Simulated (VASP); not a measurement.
A run of VASP 6.6.1 is set up as follows.

Contents of INCAR:

```
SYSTEM = Si2Sn
PREC = Accurate ; ENCUT = 500
EDIFF = 1E-6 ; ISMEAR = 0
SIGMA = 0.2 ; LREAL = .FALSE.
LASPH = .TRUE. ; NELM = 120
ALGO = Normal ; ISIF = 2
LWAVE = .FALSE. ; LCHARG = .TRUE.
GGA = PE ; LELF = .TRUE.
LVHAR = .TRUE. ; NBANDS = 31
GGA_COMPAT = .FALSE.
```

Contents of KPOINTS:

```
Automatic mesh
0
G
  4 4 4
  0 0 0
```

File POSCAR:

```
Si2Sn
1.0
    1.8161539242     -9.7751581497      0.0000000000
    1.8161539242      9.7751581497      0.0000000000
    0.0000000000      0.0000000000      3.5274653909
Si Sn
4 2
Direct
    0.0000000000      0.0000000000      0.0000000000
    0.5000000000      0.5000000000      0.5000000000
    0.7886689786      0.2113310214      0.5000000000
    0.2113310214      0.7886689786      0.5000000000
    0.6315605270      0.3684394730      0.0000000000
    0.3684394730      0.6315605270      0.0000000000
```

Potentials or basis: VASP PAW PBE potentials, release 64 (Si, Sn_d).

Run with:

```sh
$ cat potpaw_PBE.64/Si/POTCAR potpaw_PBE.64/Sn_d/POTCAR > POTCAR
$ mpirun -np 1 vasp_std > vasp.out
```

Problem. Predict the pressure.

Solution. -0.1 GPa.

Problem. What does it give for the band gap on the k mesh?

Solution. Zero (bands 22 and 23 overlap by 2.39 eV).

Forces on the atoms (eV/Å):
```
Si   0.000  0.000  0.000
Si   0.000  0.000  0.000
Si   0.000 -0.056  0.000
Si   0.000  0.056  0.000
Sn   0.000  0.029  0.000
Sn   0.000 -0.029  0.000
```

Caveat: the k points lie up to 0.45 Å⁻¹ apart, too coarse for converged energies and pressures of a metal; spin-orbit coupling is left out, which moves the levels of the heavy elements.

The PBE single point behind this (6 atoms in its input) needed 2.7 min of wall time on one MPI rank of Intel Xeon (Emerald Rapids). The host was shared, so the time is rough.
